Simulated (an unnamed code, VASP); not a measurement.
## One calculation of La, two programs

```
La
1.0
     0.00000    2.64105    2.64105
     2.64105    0.00000    2.64105
     2.64105    2.64105    0.00000
La
1
Cartesian
  0.0000 0.0000 0.0000
```

Alike in both runs: task single point; functional PBE; k mesh 13 × 13 × 13; occupations fermi-dirac, width 0.08 eV; non-collinear spin, spin-orbit coupling.

|  | VASP | unnamed code |
| --- | --- | --- |
| version | VASP 6.6.1 | unnamed code |
| potentials or method | VASP PAW PBE potentials, release 64 (La), cutoff 520 eV | all-electron LAPW |

The unnamed code gave:

* pressure (GPa): 0.1

Task: What did VASP give for the same quantities?

Result: Pressure (GPa): 0.0.

The unnamed code ran all-electron here, and VASP with PAW potentials.

Run times:

- unnamed code: 88 s of wall time on 1 thread (processor not recorded), started by `dft run input.yaml --threads 1 --pin off --max-ram 2048MiB --backend cpu --events-out ev --progress --plain --runs-dir out`.

Each run was timed once on a host shared with other jobs, which can slow it. A time includes anything else that the run computed. The unnamed code was a development build.
